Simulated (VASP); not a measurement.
A run of VASP 6.6.1 is set up as follows.

INCAR

```
ALGO = Normal ; EDIFF = 1E-6
ENCUT = 500 ; GGA = RE
GGA_COMPAT = False ; ISIF = 2
ISMEAR = 0 ; LASPH = True
LCHARG = False ; LREAL = False
LWAVE = False ; NBANDS = 17
NELM = 120 ; PREC = Accurate
SIGMA = 0.05
```

The input KPOINTS:

```
k-points
0
Gamma
  10 10 10
```

POSCAR

```
RuSe
1.0
    0.0000000000      2.7324236492      2.7324236492
    2.7324236492      0.0000000000      2.7324236492
    2.7324236492      2.7324236492      0.0000000000
Ru Se
1 1
Direct
    0.0000000000      0.0000000000      0.0000000000
    0.2500000000      0.2500000000      0.2500000000
```

Potentials or basis: VASP PAW PBE potentials, release 64 (Ru_pv, Se).

The run is started by

```sh
$ cat potpaw_PBE.64/Ru_pv/POTCAR potpaw_PBE.64/Se/POTCAR > POTCAR
$ mpirun -np 1 vasp_std > vasp.out
```

**Question.** What does it give for the pressure?

**Answer.** 4.6 GPa.

**Question.** What does it give for the band gap on the k mesh?

**Answer.** Zero (bands 10 and 11 overlap by 2.58 eV).

Caveat: the cell stands under pressure; the PAW data sets were made with another functional, which shifts forces and pressure a little.

Run time: the revPBE single point behind this (2 atoms in its input) took 21 s of wall time on one MPI rank of Intel Xeon 8481C. The host was shared, so the time is rough.
